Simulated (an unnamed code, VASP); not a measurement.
One calculation of In2TeBr4, two programs

```
CELL_PARAMETERS angstrom
5.42758 0.00000 0.00000
-2.71379 4.70043 0.00000
0.00000 0.00000 13.73456
ATOMIC_POSITIONS crystal
In 0.00000 0.00000 0.10805
In 0.00000 0.00000 0.89195
Te 0.00000 0.00000 0.50000
Br 0.00000 0.00000 0.69909
Br 0.00000 0.00000 0.30091
Br 0.33333 0.66667 0.49997
Br 0.66667 0.33333 0.50003
```

Alike in both runs: functional PBE; k mesh 3 × 3 × 1; occupations gaussian, width 0.15 eV; no spin polarisation.

The unnamed code relaxed the structure, and its values are those at the end. VASP's run is a single point on that final structure, the one shown.

|  | VASP | unnamed code |
| --- | --- | --- |
| version | VASP 6.6.1 | unnamed code |
| potentials or method | VASP PAW PBE potentials, release 64 (In_d, Te, Br) | scalar-relativistic, plane waves, PAW |
| plane-wave cutoff (eV) | 500 | 420 |
| valence electrons in the cell | 60 | 70 |

|  | VASP | unnamed code | unnamed code less VASP |
| --- | --- | --- | --- |
| gap on the k mesh at the Fermi level (eV) | none | none | - |
| pressure (GPa) | 0.4 | 0.4 | +0.01 |
| rms of the force components (eV/Å) | 0.012 | 0.013 | +0.0010 |

A gap of «none» marks a metal or a gap that the smearing closes. The functional is the same, so the differences come from potentials, cutoffs and numerics. VASP's potentials hold 60 valence electrons a cell and the unnamed code's 70, so a difference there can come from the potentials and not from the codes.

The k mesh is coarse, so the values compare programs but aren't converged. Neither program's run includes spin-orbit coupling.

Cost of the runs:

|  | unnamed code | VASP |
| --- | --- | --- |
| wall time | 116 s | not given |
| run on | 1 thread | 1 core |
| processor | AMD EPYC (Zen 3) | Intel Xeon 8259CL |
| launch command | `dft run input.yaml --threads 1 --pin off --max-ram 2560MiB --backend cpu --events-out ev --progress --plain --runs-dir out` | `mpirun -np 1 vasp_std > vasp.out` |

Each time is that of a single run on a shared host, so it is rough. The unnamed code's time covers its whole relaxation, of 11 steps. The unnamed code was a development build. These times show the scale of the cost.
